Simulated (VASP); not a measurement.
MoS2:

```
Mo S
1.0
     3.13590    0.00000    0.00000
    -1.56795    2.71576    0.00000
     0.00000    0.00000   12.43591
Mo S
2 4
Direct
  0.33333 0.66667 0.25000
  0.66667 0.33333 0.75000
  0.33333 0.66667 0.62396
  0.66667 0.33333 0.12396
  0.33333 0.66667 0.87604
  0.66667 0.33333 0.37604
```

This cell differs from its parent crystal: biaxial xy strain -1.2%.

Base run:

```yaml
Program: VASP 6.6.1
Functional: PBE
Potentials_or_basis: VASP PAW PBE potentials, release 64 (Mo_sv, S)
Cutoff: 520 eV
k_mesh: 12 × 12 × 2
Occupations: fermi-dirac, width 0.02 eV
Spin: no spin polarisation
```

Its results: band gap on the k mesh 0.97 eV (least direct gap 1.77 eV); pressure 4.7 GPa; largest force 0.109 eV/Å.

Problem. The run is repeated on the same cell with these changes: functional from PBE to r2SCAN; occupations from fermi-dirac, width 0.02 eV to gaussian, width 0.01 eV. What comes out?

Solution. Band gap on the k mesh 1.08 eV (least direct gap 1.89 eV); pressure 3.7 GPa; largest force 0.050 eV/Å.

Caveats: the cell stands under pressure; this functional lacks dispersion, which binds layers or chains, so the pressure and a relaxed spacing across them are unreliable (at least some runs); the PAW data sets were made with another functional, which shifts forces and pressure a little (at least some runs).

A k mesh can miss the band edges.

Wall-clock times with 6 atoms in the input: PBE single point, 56 s; r2SCAN single point, 3.5 min. They ran on one MPI rank of Intel Xeon 6975P-C (Granite Rapids). Launch command: `mpirun -np 1 vasp_std > vasp.out`. Each time covers all that its run computed. The hosts were shared, so the times are rough.
